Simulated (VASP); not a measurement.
# In2S (P6_3/mmc) in VASP: single point with PBE

Aim: the single point of In2S with PBE.

Everything below comes from runs of VASP 6.6.1. Logs are shortened: lines on timing, memory, paths and dates and some standing lists are left out, and cuts for length are marked.

## 1. The cell of the first run

It takes space group P6_3/mmc (No. 194, hexagonal). The conventional cell has a = 3.970 Å, b = 3.970 Å, c = 12.045 Å, α = 90.00°, β = 90.00°, γ = 120.00°. In (site symmetry 3m) has 3 S at 2.90 Å and 4 In at 3.38 to 3.54 Å within 3.8 Å. Within 3.8 Å of S (site symmetry -6m2) lie 6 In at 2.90 Å.

The cell was generated, and may not be a known phase.

## 2. Single point, PBE

Input file INCAR:

```
PREC     = Accurate       # precision mode
ENCUT    = 500            # plane-wave cutoff, eV
EDIFF    = 1E-6           # SCF threshold, eV
ISMEAR   = 0              # smearing method
SIGMA    = 0.15           # smearing width, eV
LREAL    = F              # projectors in reciprocal space
LASPH    = T              # aspherical terms in the spheres
NELM     = 120            # most SCF steps
ALGO     = Normal         # electronic algorithm
ISIF     = 2              # what is computed and relaxed
LWAVE    = F              # write WAVECAR
LCHARG   = F              # write CHGCAR
GGA      = PE             # functional
NBANDS   = 41             # bands
GGA_COMPAT= F
```

Input file KPOINTS:

```
Automatic mesh
0
Gamma
  4 4 1
```

Input file POSCAR:

```
In2S
1.0
    3.9697169398      0.0000000000      0.0000000000
   -1.9848584699      3.4378757157      0.0000000000
    0.0000000000      0.0000000000     12.0448713805
In S
4 2
Direct
    0.6666666667      0.3333333333      0.3968519509
    0.6666666667      0.3333333333      0.1031480491
    0.3333333333      0.6666666667      0.8968519509
    0.3333333333      0.6666666667      0.6031480491
    0.3333333333      0.6666666667      0.2500000000
    0.6666666667      0.3333333333      0.7500000000
```

Potentials or basis: VASP PAW PBE potentials, release 64 (In_d, S).

Command:

```bash
$ cat potpaw_PBE.64/In_d/POTCAR potpaw_PBE.64/S/POTCAR > POTCAR
$ mpirun -np 1 vasp_std > vasp.out
```

OUTCAR:

```text
PREC = Accurate
   ENCUT = 500
   EDIFF = 1E-6
   ISMEAR = 0
   LREAL = F
   LASPH = T
   NELM = 120
   ISIF = 2
   GGA = PE

 ion  position               nearest neighbor table
   1  0.667  0.333  0.397-   5 2.90   5 2.90   5 2.90   4 3.38   4 3.38   4 3.38   2 3.54
   2  0.667  0.333  0.103-   5 2.90   5 2.90   5 2.90   3 3.38   3 3.38   3 3.38   1 3.54
   3  0.333  0.667  0.897-   6 2.90   6 2.90   6 2.90   2 3.38   2 3.38   2 3.38   4 3.54
   4  0.333  0.667  0.603-   6 2.90   6 2.90   6 2.90   1 3.38   1 3.38   1 3.38   3 3.54
   5  0.333  0.667  0.250-   1 2.90   2 2.90   1 2.90   2 2.90   1 2.90   2 2.90
   6  0.667  0.333  0.750-   3 2.90   4 2.90   3 2.90   4 2.90   3 2.90   4 2.90

  LATTYP: Found a hexagonal cell.
 ALAT       =     3.9697169398
 C/A-ratio  =     3.0341889770

  Lattice vectors:

 A1 = (   3.9697169398,   0.0000000000,   0.0000000000)
 A2 = (  -1.9848584699,   3.4378757157,   0.0000000000)
 A3 = (   0.0000000000,   0.0000000000,  12.0448713805)

Analysis of symmetry for initial positions (statically):
=====================================================================
 Subroutine PRICEL returns:
 Original cell was already a primitive cell.

 Routine SETGRP: Setting up the symmetry group for a
 hexagonal supercell.

 Subroutine GETGRP returns: Found 24 space group operations
 (whereof 12 operations were pure point group operations)
 out of a pool of 24 trial point group operations.

The static configuration has the point symmetry D_3d.
 The point group associated with its full space group is D_6h.

Analysis of symmetry for dynamics (positions and initial velocities):
=====================================================================
 Subroutine PRICEL returns:
 Original cell was already a primitive cell.

 Routine SETGRP: Setting up the symmetry group for a
 hexagonal supercell.

 Subroutine GETGRP returns: Found 24 space group operations
 (whereof 12 operations were pure point group operations)
 out of a pool of 24 trial point group operations.

The dynamic configuration has the point symmetry D_3d.
 The point group associated with its full space group is D_6h.

 Subroutine INISYM returns: Found 24 space group operations
 (whereof 12 operations are pure point group operations),
 and found     1 'primitive' translations

----------------------------------------------------------------------------------------

                                     Primitive cell

  volume of cell :     164.3811

  direct lattice vectors                    reciprocal lattice vectors
     3.969716940  0.000000000  0.000000000     0.251907130  0.145438649  0.000000000
    -1.984858470  3.437875716  0.000000000     0.000000000  0.290877298  0.000000000
     0.000000000  0.000000000 12.044871381     0.000000000  0.000000000  0.083022887

  length of vectors
     3.969716940  3.969716940 12.044871381     0.290877298  0.290877298  0.083022887

  position of ions in fractional coordinates (direct lattice)
     0.666666667  0.333333333  0.396851951
     0.666666667  0.333333333  0.103148049
     0.333333333  0.666666667  0.896851951
     0.333333333  0.666666667  0.603148049
     0.333333333  0.666666667  0.250000000
     0.666666667  0.333333333  0.750000000

  ion indices of the primitive-cell ions
   primitive index   ion index
                 1           1
                 2           2
                 3           3
                 4           4
                 5           5
                 6           6

----------------------------------------------------------------------------------------

 KPOINTS: Automatic mesh

Automatic generation of k-mesh.
 Grid dimensions read from file:
 generate k-points for:    4    4    1

 Generating k-lattice:

  Cartesian coordinates                     Fractional coordinates (reciprocal lattice)
     0.062976782  0.036359662  0.000000000     0.250000000  0.000000000  0.000000000
     0.000000000  0.072719325  0.000000000     0.000000000  0.250000000  0.000000000
     0.000000000  0.000000000  0.083022887     0.000000000  0.000000000  1.000000000

  Length of vectors
     0.072719325  0.072719325  0.083022887

  Shift w.r.t. Gamma in fractional coordinates (k-lattice)
     0.000000000  0.000000000  0.000000000

 Subroutine IBZKPT returns following result:
 ===========================================

 Found      4 irreducible k-points:

 Following reciprocal coordinates:
            Coordinates               Weight
  0.000000  0.000000  0.000000      1.000000
  0.250000  0.000000  0.000000      6.000000
  0.500000  0.000000  0.000000      3.000000
  0.250000  0.250000  0.000000      6.000000
   k-points           NKPTS =      4   k-points in BZ     NKDIM =      4   number of bands    NBANDS=     41
   number of dos      NEDOS =    301   number of ions     NIONS =      6
   total plane-waves  NPLWV =  81000
   dimension x,y,z NGX =    30 NGY =   30 NGZ =   90
   dimension x,y,z NGXF=    60 NGYF=   60 NGZF=  180
   ions per type =               4   2
   NGX,Y,Z   is equivalent  to a cutoff of  12.56, 12.56, 12.42 a.u.
   NGXF,Y,Z  is equivalent  to a cutoff of  25.13, 25.13, 24.84 a.u.
 SYSTEM =  unknown system
   PREC   = accura    normal or accurate (medium, high low for compatibility)
   ISTART =      0    job   : 0-new  1-cont  2-samecut
   ICHARG =      2    charge: 1-file 2-atom 10-const
   ISPIN  =      1    spin polarized calculation?
   LNONCOLLINEAR =      F non collinear calculations
   LSORBIT =      F    spin-orbit coupling
   LASPH  =      T    aspherical Exc in radial PAW
   ENCUT  =  500.0 eV  36.75 Ry    6.06 a.u.   7.24  7.24 21.96*2*pi/ulx,y,z
   NELM   =    120;   NELMIN=  2; NELMDL= -5     # of ELM steps
   EDIFF  = 0.1E-05   stopping-criterion for ELM
   LREAL  =      F    real-space projection
   EDIFFG = 0.1E-04   stopping-criterion for IOM
   NSW    =      0    number of steps for IOM
   IBRION =     -1    ionic relax: 0-MD 1-quasi-New 2-CG
   NFREE  =      0    steps in history (QN), initial steepest desc. (CG)
   ISIF   =      2    stress and relaxation
   ISYM   =      2    0-nonsym 1-usesym 2-fastsym
   POTIM  = 0.5000    time-step for ionic-motion
   TEBEG  =    0.0;   TEEND  =   0.0 temperature during run
   PSTRESS=    0.0 pullay stress
   NELECT =      64.0000    total number of electrons
   NUPDOWN=      -1.0000    fix difference up-down
   EMIN   =  10.00;   EMAX   =-10.00  energy-range for DOS
   EFERMI =   0.00;   METHOD = LEGACY
   ISMEAR =     0;   SIGMA  =   0.15  broadening in eV -4-tet -1-fermi 0-gaus
   EFERMI_NEDOS =   21; number of points for ismear=-14 and -15
   IALGO  =     38    algorithm
   IMIX   =      4    mixing-type and parameters
     AMIX     =   0.40;   BMIX     =  1.00
     AMIX_MAG =   1.60;   BMIX_MAG =  1.00
  volume/ion in A,a.u.               =      27.40       184.88
  Fermi-wavevector in a.u.,A,eV,Ry     =   1.195412  2.259001 19.442852  1.429009
  Thomas-Fermi vector in A             =   2.331378
   LORBIT       =      0    0 simple, 1 ext, 2 COOP (PROOUT), +10 PAW based schemes
   GGA     = PE    functional components
   LHFCALC =     F    Hartree Fock is set to
   AEXX    =    0.0000 exact exchange contribution
   IVDW    =     0    specifies the selected vdW correction
   LEPSILON=     F    determine dielectric tensor
   LRPA    =     F    only Hartree local field effects (RPA)
 non-spin polarized calculation
 Gauss-broadening in eV      SIGMA  =   0.15
  energy-cutoff  :      500.00
  volume of cell :      164.38
 maximum number of plane-waves:      4188
 NGX is ok and might be reduce to    30

 number of electron      63.9999975 magnetization

 Free energy of the ion-electron system (eV)
  ---------------------------------------------------
  ext. energy  EPLUGINS =         0.00000000
  ---------------------------------------------------
  free energy    TOTEN  =       -19.96884519 eV

  energy without entropy =      -19.94518641  energy(sigma->0) =      -19.95701580

 E-fermi :   5.4376     XC(G=0):  -9.3869

 val. band max:        5.1922211842   @ k =   0.2500   0.2500   0.0000
 cond. band min:       5.5378283004   @ k =   0.2500   0.2500   0.0000
 fundamental gap:      0.3456071161
 Fermi energy:         5.4375901048

 k-point     1 :       0.0000    0.0000    0.0000
  band No.  band energies     occupation
      1      -8.9478      2.00000
      2      -8.9357      2.00000
      3      -8.9357      2.00000
      4      -8.9192      2.00000
      5      -8.9192      2.00000
      6      -8.9143      2.00000
[... 33 lines left out ...]
     40      10.5291      0.00000
     41      10.6758      0.00000

 k-point     2 :       0.2500    0.0000    0.0000
  band No.  band energies     occupation
      1      -9.0297      2.00000
      2      -8.9896      2.00000
      3      -8.9418      2.00000
      4      -8.9358      2.00000
      5      -8.9263      2.00000
      6      -8.9123      2.00000
[... 33 lines left out ...]
     40      10.8242      0.00000
     41      10.9942      0.00000

 k-point     3 :       0.5000    0.0000    0.0000
  band No.  band energies     occupation
      1      -9.1200      2.00000
      2      -9.0379      2.00000
      3      -8.9703      2.00000
      4      -8.9458      2.00000
      5      -8.9432      2.00000
      6      -8.9079      2.00000
[... 33 lines left out ...]
     40      10.2261      0.00000
     41      10.4539      0.00000

 k-point     4 :       0.2500    0.2500    0.0000
  band No.  band energies     occupation
      1      -9.0745      2.00000
      2      -9.0632      2.00000
      3      -8.9630      2.00000
      4      -8.9446      2.00000
      5      -8.9199      2.00000
      6      -8.9090      2.00000
[... 33 lines left out ...]
     40       9.6242      0.00000
     41      10.4784      0.00000

------------------------ aborting loop because EDIFF is reached ----------------------------------------

  FORCE on cell =-STRESS in cart. coord.  units (eV):
  Direction    XX          YY          ZZ          XY          YZ          ZX
  --------------------------------------------------------------------------------------
  -------------------------------------------------------------------------------------
  Total       -0.1150942     -0.1150942     -0.1528973      0.0000000      0.0000000      0.0000000
  in kB       -1.1217916     -1.1217916     -1.4902477      0.0000000      0.0000000      0.0000000
  external PRESSURE =      -1.2446103 kB  Pullay stress =       0.0000000 kB

 VOLUME and BASIS-vectors are now :
 -----------------------------------------------------------------------------
  energy-cutoff  :      500.00
  volume of cell :      164.38
      direct lattice vectors                 reciprocal lattice vectors
     3.969716940  0.000000000  0.000000000     0.251907130  0.145438649  0.000000000
    -1.984858470  3.437875716  0.000000000     0.000000000  0.290877298  0.000000000
     0.000000000  0.000000000 12.044871381     0.000000000  0.000000000  0.083022887

 POSITION                                       TOTAL-FORCE (eV/Angst)
 -----------------------------------------------------------------------------------
      1.98486      1.14596      4.78003         0.000000      0.000000      0.019622
      1.98486      1.14596      1.24240         0.000000      0.000000     -0.019622
     -0.00000      2.29192     10.80247        -0.000000     -0.000000      0.019622
     -0.00000      2.29192      7.26484        -0.000000     -0.000000     -0.019622
     -0.00000      2.29192      3.01122         0.000000      0.000000      0.000000
      1.98486      1.14596      9.03365        -0.000000      0.000000      0.000000
 -----------------------------------------------------------------------------------
    total drift:                               -0.000000      0.000000     -0.000000

  FREE ENERGIE OF THE ION-ELECTRON SYSTEM (eV)
  ---------------------------------------------------
  free  energy   TOTEN  =       -19.9688451912 eV

  energy  without entropy=      -19.9451864092  energy(sigma->0) =      -19.95701580
```

Wall time 34 s (1 thread of Intel Xeon (Emerald Rapids), shared host); peak memory 0.26 GiB.

What came out:

| Property | Result |
| --- | --- |
| Free energy | -19.9688 eV |
| Pressure | -0.1 GPa |
| Largest force | 0.020 eV/Å |
| Band gap on the k mesh | zero (bands 32 and 33 overlap by 0.81 eV) |

Forces in eV/Å, atoms in the order of the input:
```
In   0.000  0.000  0.020
In   0.000  0.000 -0.020
In   0.000  0.000  0.020
In   0.000  0.000 -0.020
S    0.000  0.000  0.000
S    0.000  0.000  0.000
```

Caveat: the k points lie up to 0.52 Å⁻¹ apart, too coarse for converged energies and pressures of a metal; spin-orbit coupling is left out, which moves the levels of the heavy elements.

The gap in the log of VASP goes by the Fermi energy; the results here count the filled bands.